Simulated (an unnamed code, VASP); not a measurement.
## One calculation of Ca4As3, two programs

Contents of INCAR:

```
PREC = Accurate
ENCUT = 520
EDIFF = 1E-6
ISMEAR = 0
SIGMA = 0.1
LREAL = F
LASPH = T
NELM = 100
ALGO = Normal
ISIF = 2
LWAVE = F
LCHARG = F
GGA = PE
NBANDS = 36
```

KPOINTS

```
Automatic mesh
0
Gamma
  3 3 4
```

The input POSCAR:

```
Ca4As3
1.0
    5.7932081600      0.0000000000      0.0000000000
   -2.8966040800      5.0170654400      0.0000000000
    0.0000000000      0.0000000000      6.8052174100
Ca As
4 3
Direct
    0.3333333300      0.6666666700      0.7771939700
    0.3333333300      0.6666666700      0.2228060300
    0.6666666700      0.3333333300      0.2228060300
    0.6666666700      0.3333333300      0.7771939700
    0.6558253200      0.0000000000      0.0000000000
    0.0000000000      0.6558253200      0.0000000000
    0.3441746800      0.3441746800      0.0000000000
```

Input for the unnamed code:

```yaml
crystal:
  lattice:
    - [5.79320816, 0.0, 0.0]
    - [-2.89660408, 5.01706544, 0.0]
    - [0.0, 0.0, 6.80521741]
  atoms:
    - { symbol: Ca, position: [0.33333333, 0.66666667, 0.77719397] }
    - { symbol: Ca, position: [0.33333333, 0.66666667, 0.22280603] }
    - { symbol: Ca, position: [0.66666667, 0.33333333, 0.22280603] }
    - { symbol: Ca, position: [0.66666667, 0.33333333, 0.77719397] }
    - { symbol: As, position: [0.65582532, 0.0, 0.0] }
    - { symbol: As, position: [0.0, 0.65582532, 0.0] }
    - { symbol: As, position: [0.34417468, 0.34417468, 0.0] }
basis:
  ecutwfc: 420
kpoints:
  mp_grid: { grid: [3, 3, 4] }
hamiltonian:
  xc: pbe
scf:
  occupations: { method: gaussian, width: 0.1 }
  lower_state_search: "off"
output:
  forces: true
  stress: true
  eigenvalues: true
```

Alike in both runs: task single point; functional PBE; k mesh 3 × 3 × 4; occupations gaussian, width 0.1 eV; no spin polarisation.

|  | VASP | unnamed code |
| --- | --- | --- |
| version | VASP 6.6.1 | unnamed code |
| potentials or method | VASP PAW PBE potentials, release 64 (Ca_sv, As) | scalar-relativistic, plane waves, PAW |
| plane-wave cutoff (eV) | 520 | 420 |
| valence electrons in the cell | 55 | 85 |

```tsv
	VASP	unnamed code	unnamed code less VASP
gap on the k mesh at the Fermi level (eV)	none	none	-
pressure (GPa)	27.9	27.5	-0.37
traceless stress, the component that is largest in VASP (GPa)	5.04	4.99	-0.049
rms of the force components (eV/Å)	3.222	3.172	-0.0501
```

Atom by atom the forces differ by 0.050 eV/Å (rms over components). A gap of «none» marks a metal or a gap that the smearing closes. VASP's potentials hold 55 valence electrons a cell and the unnamed code's 85, so a difference there can come from the potentials and not from the codes.

The k mesh is coarse, so the values compare programs but aren't converged.

Cost of the runs:

|  | unnamed code | VASP |
| --- | --- | --- |
| wall time | 18 s | not given |
| run on | 1 thread | 1 core |
| processor | Intel Xeon at 2.5 GHz (Skylake/Cascade Lake) | Intel Xeon 6975P-C (Granite Rapids) |
| launch command | `dft run input.yaml --threads 1 --pin off --max-ram 2560MiB --backend cpu --events-out ev --progress --plain --runs-dir out` | `mpirun -np 1 vasp_std > vasp.out` |

Each run was timed once on a shared host, so it is rough. A time includes anything else that the run computed. The unnamed code was a development build. These times show the scale of the cost.
